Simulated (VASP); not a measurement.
# Bi (Im-3m) in VASP: notebook

The runs below take Bi through single point, with PBEsol.

Everything below comes from runs of VASP 6.6.1. Logs are shortened: lines on timing, memory, paths and dates and some standing lists are left out, and cuts for length are marked.

## (1) The cell of the first run

The structure is cubic, space group Im-3m (No. 229). The conventional cell has a = 3.990 Å, b = 3.990 Å, c = 3.990 Å, α = 90.00°, β = 90.00°, γ = 90.00°. Within 4.5 Å of Bi (site symmetry m-3m) lie 14 Bi at 3.46 to 3.99 Å.

This isn't the form of Bi at room conditions, which is rhombohedral.

## (2) Single point, PBEsol (31.76 Å³/atom)

The input, INCAR:

```
PREC = Accurate
ENCUT = 500
EDIFF = 1E-6
ISMEAR = 1
SIGMA = 0.2
LREAL = F
LASPH = T
NELM = 120
ALGO = Normal
ISIF = 2
LWAVE = F
LCHARG = F
GGA = PS
NBANDS = 14
GGA_COMPAT = F
```

The input, KPOINTS:

```
regular mesh
0
Gamma
  16 16 16
```

The input, POSCAR:

```
Bi
1.0
   -1.9950184617      1.9950184617      1.9950184617
    1.9950184617     -1.9950184617      1.9950184617
    1.9950184617      1.9950184617     -1.9950184617
Bi
1
Direct
    0.0000000000      0.0000000000      0.0000000000
```

Potentials or basis: VASP PAW PBE potentials, release 64 (Bi_d).

Command:

```
cat potpaw_PBE.64/Bi_d/POTCAR > POTCAR
mpirun -np 1 vasp_std > vasp.out
```

OUTCAR:

```text
PREC = Accurate
   ENCUT = 500
   EDIFF = 1E-6
   ISMEAR = 1
   LREAL = F
   LASPH = T
   NELM = 120
   ISIF = 2
   GGA = PS

 ion  position               nearest neighbor table
   1  0.000  0.000  0.000-

  LATTYP: Found a body centered cubic cell.
 ALAT       =     3.9900369234

  Lattice vectors:

 A1 = (  -1.9950184617,   1.9950184617,   1.9950184617)
 A2 = (   1.9950184617,  -1.9950184617,   1.9950184617)
 A3 = (   1.9950184617,   1.9950184617,  -1.9950184617)

Analysis of symmetry for initial positions (statically):
=====================================================================
 Subroutine PRICEL returns:
 Original cell was already a primitive cell.

 Routine SETGRP: Setting up the symmetry group for a
 body centered cubic supercell.

 Subroutine GETGRP returns: Found 48 space group operations
 (whereof 48 operations were pure point group operations)
 out of a pool of 48 trial point group operations.

The static configuration has the point symmetry O_h .

Analysis of symmetry for dynamics (positions and initial velocities):
=====================================================================
 Subroutine PRICEL returns:
 Original cell was already a primitive cell.

 Routine SETGRP: Setting up the symmetry group for a
 body centered cubic supercell.

 Subroutine GETGRP returns: Found 48 space group operations
 (whereof 48 operations were pure point group operations)
 out of a pool of 48 trial point group operations.

The dynamic configuration has the point symmetry O_h .

 Subroutine INISYM returns: Found 48 space group operations
 (whereof 48 operations are pure point group operations),
 and found     1 'primitive' translations

----------------------------------------------------------------------------------------

                                     Primitive cell

  volume of cell :      31.7615

  direct lattice vectors                    reciprocal lattice vectors
    -1.995018462  1.995018462  1.995018462     0.000000000  0.250624247  0.250624247
     1.995018462 -1.995018462  1.995018462     0.250624247  0.000000000  0.250624247
     1.995018462  1.995018462 -1.995018462     0.250624247  0.250624247  0.000000000

  length of vectors
     3.455473338  3.455473338  3.455473338     0.354436209  0.354436209  0.354436209

  position of ions in fractional coordinates (direct lattice)
     0.000000000  0.000000000  0.000000000

  ion indices of the primitive-cell ions
   primitive index   ion index
                 1           1

----------------------------------------------------------------------------------------

 KPOINTS: regular mesh

Automatic generation of k-mesh.
 Grid dimensions read from file:
 generate k-points for:   16   16   16

 Generating k-lattice:

  Cartesian coordinates                     Fractional coordinates (reciprocal lattice)
     0.000000000  0.015664015  0.015664015     0.062500000  0.000000000  0.000000000
     0.015664015  0.000000000  0.015664015     0.000000000  0.062500000  0.000000000
     0.015664015  0.015664015  0.000000000     0.000000000  0.000000000  0.062500000

  Length of vectors
     0.022152263  0.022152263  0.022152263

  Shift w.r.t. Gamma in fractional coordinates (k-lattice)
     0.000000000  0.000000000  0.000000000

 Subroutine IBZKPT returns following result:
 ===========================================

 Found    145 irreducible k-points:

 Following reciprocal coordinates:
            Coordinates               Weight
  0.000000  0.000000  0.000000      1.000000
  0.062500  0.000000  0.000000     12.000000
  0.125000  0.000000  0.000000     12.000000
  0.187500  0.000000  0.000000     12.000000
  0.250000  0.000000  0.000000     12.000000
  0.312500  0.000000  0.000000     12.000000
[... 16 lines left out ...]
  0.187500  0.187500  0.000000     24.000000
  0.250000  0.187500  0.000000     48.000000
 [... further k-points ...]
   k-points           NKPTS =    145   k-points in BZ     NKDIM =    145   number of bands    NBANDS=     14
   number of dos      NEDOS =    301   number of ions     NIONS =      1
   total plane-waves  NPLWV =  21952
   dimension x,y,z NGX =    28 NGY =   28 NGZ =   28
   dimension x,y,z NGXF=    56 NGYF=   56 NGZF=   56
   ions per type =               1
   NGX,Y,Z   is equivalent  to a cutoff of  13.47, 13.47, 13.47 a.u.
   NGXF,Y,Z  is equivalent  to a cutoff of  26.94, 26.94, 26.94 a.u.
 SYSTEM =  unknown system
   PREC   = accura    normal or accurate (medium, high low for compatibility)
   ISTART =      0    job   : 0-new  1-cont  2-samecut
   ICHARG =      2    charge: 1-file 2-atom 10-const
   ISPIN  =      1    spin polarized calculation?
   LNONCOLLINEAR =      F non collinear calculations
   LSORBIT =      F    spin-orbit coupling
   LASPH  =      T    aspherical Exc in radial PAW
   ENCUT  =  500.0 eV  36.75 Ry    6.06 a.u.   6.30  6.30  6.30*2*pi/ulx,y,z
   NELM   =    120;   NELMIN=  2; NELMDL= -5     # of ELM steps
   EDIFF  = 0.1E-05   stopping-criterion for ELM
   LREAL  =      F    real-space projection
   EDIFFG = 0.1E-04   stopping-criterion for IOM
   NSW    =      0    number of steps for IOM
   IBRION =     -1    ionic relax: 0-MD 1-quasi-New 2-CG
   NFREE  =      0    steps in history (QN), initial steepest desc. (CG)
   ISIF   =      2    stress and relaxation
   ISYM   =      2    0-nonsym 1-usesym 2-fastsym
   POTIM  = 0.5000    time-step for ionic-motion
   TEBEG  =    0.0;   TEEND  =   0.0 temperature during run
   PSTRESS=    0.0 pullay stress
   NELECT =      15.0000    total number of electrons
   NUPDOWN=      -1.0000    fix difference up-down
   EMIN   =  10.00;   EMAX   =-10.00  energy-range for DOS
   EFERMI =   0.00;   METHOD = LEGACY
   ISMEAR =     1;   SIGMA  =   0.20  broadening in eV -4-tet -1-fermi 0-gaus
   EFERMI_NEDOS =   21; number of points for ismear=-14 and -15
   IALGO  =     38    algorithm
   IMIX   =      4    mixing-type and parameters
     AMIX     =   0.40;   BMIX     =  1.00
     AMIX_MAG =   1.60;   BMIX_MAG =  1.00
  volume/ion in A,a.u.               =      31.76       214.34
  Fermi-wavevector in a.u.,A,eV,Ry     =   1.274887  2.409187 22.114048  1.625337
  Thomas-Fermi vector in A             =   2.407630
   LORBIT       =      0    0 simple, 1 ext, 2 COOP (PROOUT), +10 PAW based schemes
   GGA     = PS    functional components
   LHFCALC =     F    Hartree Fock is set to
   AEXX    =    0.0000 exact exchange contribution
   IVDW    =     0    specifies the selected vdW correction
   LEPSILON=     F    determine dielectric tensor
   LRPA    =     F    only Hartree local field effects (RPA)
 non-spin polarized calculation
 Methfessel and Paxton  Order N= 1 SIGMA  =   0.20
  energy-cutoff  :      500.00
  volume of cell :       31.76
 maximum number of plane-waves:       820
 NGX is ok and might be reduce to    28

 number of electron      14.9999999 magnetization

 Free energy of the ion-electron system (eV)
  ---------------------------------------------------
  ext. energy  EPLUGINS =         0.00000000
  ---------------------------------------------------
  free energy    TOTEN  =        -4.20087491 eV

  energy without entropy =       -4.19906012  energy(sigma->0) =       -4.20026998

 E-fermi :   7.4721     XC(G=0): -10.3422

 val. band max:        7.4706582944   @ k =   0.1875   0.0625   0.0000
 cond. band min:       7.4783895393   @ k =   0.2500   0.2500   0.1250
 fundamental gap:      0.0077312449
 Fermi energy:         7.4721408013

 k-point     1 :       0.0000    0.0000    0.0000
  band No.  band energies     occupation
      1     -15.4411      2.00000
      2     -15.4411      2.00000
      3     -15.4411      2.00000
      4     -15.3199      2.00000
      5     -15.3199      2.00000
      6      -5.8989      2.00000
      7      12.4644      0.00000
      8      12.4644      0.00000
      9      12.4644      0.00000
     10      16.3322      0.00000
     11      17.9624      0.00000
     12      17.9624      0.00000
     13      17.9624      0.00000
     14      19.0578      0.00000

 k-point     2 :       0.0625    0.0000    0.0000
  band No.  band energies     occupation
      1     -15.4426      2.00000
      2     -15.4387      2.00000
      3     -15.4338      2.00000
      4     -15.3216      2.00000
      5     -15.3202      2.00000
      6      -5.8295      2.00000
      7      11.6844      0.00000
      8      12.2482      0.00000
      9      12.4031      0.00000
     10      16.7843      0.00000
     11      17.3452      0.00000
     12      17.5201      0.00000
     13      17.8302      0.00000
     14      19.3676      0.00000

 k-point     3 :       0.1250    0.0000    0.0000
  band No.  band energies     occupation
      1     -15.4466      2.00000
      2     -15.4319      2.00000
      3     -15.4126      2.00000
      4     -15.3261      2.00000
      5     -15.3211      2.00000
      6      -5.6225      2.00000
      7      10.1168     -0.00000
      8      11.7098      0.00000
      9      12.2248      0.00000
     10      16.0178      0.00000
     11      16.8771      0.00000
     12      17.6700      0.00000
     13      18.1717      0.00000
     14      20.1362      0.00000
[... 324 lines left out ...]
 k-point    23 :       0.1875    0.1875    0.0000
  band No.  band energies     occupation
      1     -15.4504      2.00000
      2     -15.4110      2.00000
      3     -15.3408      2.00000
      4     -15.3296      2.00000
      5     -15.3056      2.00000
      6      -4.1489      2.00000
      7       5.5189      2.00000
      8       8.2558     -0.00000
      9      10.6552     -0.00000
     10      15.4510      0.00000
     11      16.3987      0.00000
     12      18.9448      0.00000
     13      19.9875      0.00000
     14      21.7029      0.00000

 k-point    24 :       0.2500    0.1875    0.0000
  band No.  band energies     occupation
      1     -15.4523      2.00000
      2     -15.4021      2.00000
      3     -15.3388      2.00000
      4     -15.3324      2.00000
      5     -15.2864      2.00000
      6      -3.6101      2.00000
      7       4.5422      2.00000
      8       7.3903      1.63228
      9      10.3411     -0.00000
     10      15.3035      0.00000
     11      16.7803      0.00000
     12      19.0295      0.00000
     13      21.0903      0.00000
     14      21.5516      0.00000

 [... further k-points ...]

------------------------ aborting loop because EDIFF is reached ----------------------------------------

  FORCE on cell =-STRESS in cart. coord.  units (eV):
  Direction    XX          YY          ZZ          XY          YZ          ZX
  --------------------------------------------------------------------------------------
  -------------------------------------------------------------------------------------
  Total       -0.5968744     -0.5968744     -0.5968744      0.0000000      0.0000000      0.0000000
  in kB      -30.1087532    -30.1087532    -30.1087532      0.0000000      0.0000000      0.0000000
  external PRESSURE =     -30.1087532 kB  Pullay stress =       0.0000000 kB

 VOLUME and BASIS-vectors are now :
 -----------------------------------------------------------------------------
  energy-cutoff  :      500.00
  volume of cell :       31.76
      direct lattice vectors                 reciprocal lattice vectors
    -1.995018462  1.995018462  1.995018462     0.000000000  0.250624247  0.250624247
     1.995018462 -1.995018462  1.995018462     0.250624247  0.000000000  0.250624247
     1.995018462  1.995018462 -1.995018462     0.250624247  0.250624247  0.000000000

 POSITION                                       TOTAL-FORCE (eV/Angst)
 -----------------------------------------------------------------------------------
      0.00000      0.00000      0.00000         0.000000      0.000000      0.000000
 -----------------------------------------------------------------------------------
    total drift:                               -0.000000     -0.000000     -0.000000

  FREE ENERGIE OF THE ION-ELECTRON SYSTEM (eV)
  ---------------------------------------------------
  free  energy   TOTEN  =        -4.2008749105 eV

  energy  without entropy=       -4.1990601188  energy(sigma->0) =       -4.20026998
```

Run time: 51 s. Hardware: 1 thread of Intel Xeon 8481C, shared host; peak memory 0.19 GiB.

What came out:

| Quantity | Value |
| --- | --- |
| Free energy | -4.2009 eV |
| Pressure | -3.0 GPa |
| Band gap on the k mesh | zero (an odd number of electrons rules out a gap without spin polarisation) |

Caveat: the cell stands under tension; the PAW data sets were made with another functional, which shifts forces and pressure a little; spin-orbit coupling is left out, which moves the levels of the heavy elements.

## (3) Single point, PBEsol (32.66 Å³/atom)

This run uses another cell than the first one, of 32.66 Å³/atom.

The input, INCAR:

```
ALGO = Normal
EDIFF = 1E-6
ENCUT = 500
GGA = PS
GGA_COMPAT = F
ISIF = 2
ISMEAR = 1
LASPH = T
LCHARG = F
LREAL = F
LWAVE = F
NBANDS = 14
NELM = 120
PREC = Accurate
SIGMA = 0.2
```

The input, KPOINTS:

```
k-points
0
Gamma
  16 16 16
```

The input, POSCAR:

```
Bi
1.0
   -2.0136645748      2.0136645748      2.0136645748
    2.0136645748     -2.0136645748      2.0136645748
    2.0136645748      2.0136645748     -2.0136645748
Bi
1
Direct
    0.0000000000      0.0000000000      0.0000000000
```

Potentials or basis: VASP PAW PBE potentials, release 64 (Bi_d).

Command:

```
cat potpaw_PBE.64/Bi_d/POTCAR > POTCAR
mpirun -np 1 vasp_std > vasp.out
```

It took 41 s on 1 thread of Intel Xeon 8481C, shared host; peak memory 0.2 GiB.

It converged, with:

- Free energy: -4.1811 eV
- Pressure: -4.2 GPa
- Band gap on the k mesh: zero (an odd number of electrons rules out a gap without spin polarisation)

Levels at points of the mesh, in eV from the Fermi level:
| k point | band 5 | band 6 | band 7 | band 8 | band 9 | band 10 |
| --- | --- | --- | --- | --- | --- | --- |
| (0.00, 0.00, 0.00) | -22.78 | -13.19 | 4.80 | 4.80 | 4.80 | 8.52 |
| (0.50, 0.00, 0.00) | -22.71 | -10.40 | -4.78 | 1.50 | 3.33 | 5.81 |
| (0.50, 0.50, 0.50) | -22.73 | -8.51 | -1.68 | -1.68 | -1.68 | 3.58 |

Caveat: the cell stands under tension; the PAW data sets were made with another functional, which shifts forces and pressure a little; spin-orbit coupling is left out, which moves the levels of the heavy elements.

The gap in the log of VASP goes by the Fermi energy; the results here count the filled bands.